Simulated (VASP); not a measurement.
# Sn16HO32 (a cell with a defect): single point with PBE

The system is Sn16HO32 (a cell with a defect).

```
CELL_PARAMETERS angstrom
-4.78800 -4.86658 3.24090
-4.78800 4.86658 3.24090
-9.57601 0.00000 -6.48180
ATOMIC_POSITIONS crystal
Sn 0.74868 0.24787 0.74821
Sn 0.99786 0.50139 0.49925
Sn 0.25130 0.74695 0.74884
Sn 0.24923 0.75221 0.24943
Sn 0.49803 0.98590 0.99118
Sn 0.50012 0.99880 0.49934
Sn 0.75664 0.25153 0.25298
Sn 0.99920 0.49878 0.99805
Sn 0.99655 0.99917 0.99724
Sn 0.24706 0.24868 0.74796
Sn 0.50250 0.50527 0.99733
Sn 0.49864 0.50007 0.49935
Sn 0.74873 0.75081 0.24832
Sn 0.75411 0.74452 0.74487
Sn 0.00066 0.99803 0.50087
Sn 0.24389 0.25571 0.25849
O 0.76572 0.07357 0.92211
O 0.01771 0.32739 0.67280
O 0.27258 0.56812 0.92352
O 0.26980 0.57460 0.42088
O 0.52004 0.82343 0.16819
O 0.52125 0.82384 0.67203
O 0.77189 0.07416 0.42347
O 0.02813 0.32299 0.17057
O 0.82606 0.01720 0.67292
O 0.07086 0.27013 0.42705
O 0.32578 0.51826 0.67259
O 0.32722 0.51849 0.17059
O 0.58095 0.76660 0.91673
O 0.57501 0.77128 0.42092
O 0.81142 0.02767 0.16803
O 0.07532 0.26773 0.92252
O 0.67399 0.47598 0.82620
O 0.92500 0.72935 0.57333
O 0.17410 0.97617 0.82604
O 0.17340 0.98284 0.32595
O 0.45298 0.20976 0.08520
O 0.42246 0.22851 0.57528
O 0.67487 0.48048 0.32605
O 0.92276 0.72900 0.07533
O 0.47536 0.17498 0.82699
O 0.72816 0.42394 0.57596
O 0.98096 0.67071 0.82479
O 0.97994 0.67425 0.32383
O 0.22672 0.92517 0.07519
O 0.23020 0.92125 0.57568
O 0.48161 0.17487 0.32494
O 0.72947 0.42104 0.07742
H 0.56420 0.16316 0.11904
```

| Property | Result |
| --- | --- |
| Program | VASP 6.6.1 |
| Task | single point |
| Functional | PBE |
| Potentials or basis | VASP PAW PBE potentials, release 64 (Sn_d, O, H) |
| Cutoff | 520 eV |
| k mesh | 2 × 2 × 1 |
| Occupations | gaussian, width 0.05 eV |
| Spin | collinear spin |

```yaml
Pressure: 3.4 GPa
Largest_force: 0.105 eV/Å
Net_moment: 0.00 μB per cell
Valence_electrons_inside_the_program's_atomic_spheres: Sn 12.24, 12.26, 12.23, 12.30, 12.25, 12.27 (each value once); O 5.04, 5.05, 5.06, 5.08, 5.03, 5.13 (each value once); H 0.70
```

Forces on the atoms (eV/Å):
```
Sn   0.003 -0.002 -0.003
Sn  -0.002  0.005 -0.006
Sn  -0.012 -0.009 -0.004
Sn  -0.003  0.004 -0.004
Sn  -0.005  0.003  0.011
Sn  -0.003  0.001 -0.005
Sn  -0.003 -0.004 -0.001
Sn   0.017 -0.005  0.004
Sn   0.010 -0.001  0.010
Sn  -0.002  0.000 -0.004
Sn   0.008  0.000 -0.003
Sn  -0.002  0.000 -0.006
Sn  -0.012  0.001 -0.004
Sn  -0.002 -0.002 -0.019
Sn  -0.005 -0.004  0.001
Sn   0.004 -0.013  0.009
O   -0.017 -0.005 -0.008
O   -0.006 -0.016  0.001
O    0.001  0.002 -0.003
O   -0.002 -0.013 -0.002
O   -0.015 -0.008  0.000
O   -0.003 -0.010 -0.001
O   -0.010 -0.013 -0.007
O   -0.002 -0.010  0.009
O   -0.007  0.020 -0.002
O   -0.015  0.019 -0.022
O   -0.006  0.012 -0.004
O   -0.014  0.017  0.000
O    0.002  0.000  0.019
O   -0.009  0.015  0.005
O   -0.005  0.015  0.007
O   -0.006  0.010 -0.009
O    0.013 -0.015  0.005
O    0.010 -0.010  0.012
O    0.006 -0.012  0.005
O    0.012 -0.018  0.001
O    0.047  0.063 -0.002
O    0.016 -0.013  0.006
O    0.001 -0.006  0.002
O    0.006 -0.008 -0.002
O    0.007  0.017  0.008
O    0.013  0.014  0.005
O    0.013  0.010  0.004
O    0.010  0.014  0.004
O    0.009  0.017 -0.009
O    0.008  0.012  0.008
O    0.005  0.005  0.011
O    0.010  0.004 -0.014
H   -0.062 -0.084 -0.002
```

Stress tensor (GPa, compression positive):
```
 4.12 -1.12  0.08
-1.12  2.20  0.01
 0.08  0.01  3.96
```

Levels at points of the mesh, in eV from the Fermi level:
Spin up:
| k point | band 205 | band 206 | band 207 | band 208 | band 209 | band 210 | band 211 | band 212 |
| --- | --- | --- | --- | --- | --- | --- | --- | --- |
| (0.00, 0.00, 0.00) | -3.29 | -3.15 | -3.11 | -2.67 | -2.03 | 1.00 | 1.04 | 1.51 |
| (0.50, 0.00, 0.00) | -3.24 | -3.19 | -2.98 | -2.95 | 0.02 | 0.06 | 1.07 | 1.09 |
| (0.00, 0.50, 0.00) | -3.19 | -3.18 | -2.97 | -2.94 | -0.01 | 0.04 | 1.01 | 1.06 |
| (0.50, 0.50, 0.00) | -3.20 | -3.19 | -3.13 | -3.10 | 0.93 | 1.00 | 1.11 | 1.20 |
Spin down:
```tsv
k point	band 205	band 206	band 207	band 208	band 209	band 210	band 211	band 212
(0.00, 0.00, 0.00)	-3.29	-3.15	-3.11	-2.67	-2.03	1.00	1.04	1.51
(0.50, 0.00, 0.00)	-3.24	-3.19	-2.98	-2.95	0.02	0.06	1.07	1.09
(0.00, 0.50, 0.00)	-3.19	-3.18	-2.97	-2.94	-0.01	0.04	1.01	1.06
(0.50, 0.50, 0.00)	-3.20	-3.19	-3.13	-3.10	0.93	1.01	1.11	1.20
```

It took 3.5 min on 1 × NVIDIA H100 80GB with 1 thread of AMD EPYC 7R13 Processor (Zen 3), on a shared host, peak memory 2 GiB.

Caveat: the k points lie up to 0.59 Å⁻¹ apart; spin-orbit coupling is left out, which moves the levels of the heavy elements.
